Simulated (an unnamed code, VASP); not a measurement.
## C in VASP and in the unnamed code

```
CELL_PARAMETERS angstrom
1.23328 -2.13604 0.00000
1.23328 2.13604 0.00000
0.00000 0.00000 8.70703
ATOMIC_POSITIONS crystal
C 0.10332 0.89668 0.72088
C 0.56334 0.43666 0.27912
C 0.89668 0.10332 0.27912
C 0.43666 0.56334 0.72088
```

Change from the starting cell: mode 1 frozen in at -0.085 Å and mode 6 at -0.256 Å (largest displacements).

Alike in both runs: task single point; functional PBE; k mesh 18 × 18 × 6; occupations gaussian, width 0.15 eV; no spin polarisation.

|  | VASP | unnamed code |
| --- | --- | --- |
| version | VASP 6.6.1 | unnamed code |
| potentials or method | VASP PAW PBE potentials, release 64 (C) | scalar-relativistic, plane waves, PAW |
| plane-wave cutoff (eV) | 520 | 520 |
| valence electrons in the cell | 16 | 16 |

|  | VASP | unnamed code | unnamed code less VASP |
| --- | --- | --- | --- |
| gap on the k mesh at the Fermi level (eV) | 0.07 | 0.07 | 0.000 |
| least direct gap on the mesh (eV) | 0.07 | 0.07 | 0.000 |
| pressure (GPa) | 0.4 | 0.1 | -0.34 |
| traceless stress, the component that is largest in VASP (GPa) | -0.25 | 0.16 | +0.415 |
| rms of the force components (eV/Å) | 0.006 | 0.006 | 0.0000 |

Atom by atom the forces differ by 0.000 eV/Å (rms over components).

Cost of the runs:

- unnamed code: 8.5 s of wall time on 4 threads of an Intel Xeon Platinum 8259CL (Skylake/Cascade Lake), started by `dft run input.yaml --threads 4 --pin off --max-ram 8192MiB --backend cpu --events-out ev --progress --plain --runs-dir out`.

Each time is that of a single run on a shared host, so it is rough. A time includes anything else that the run computed. The unnamed code was a development build.
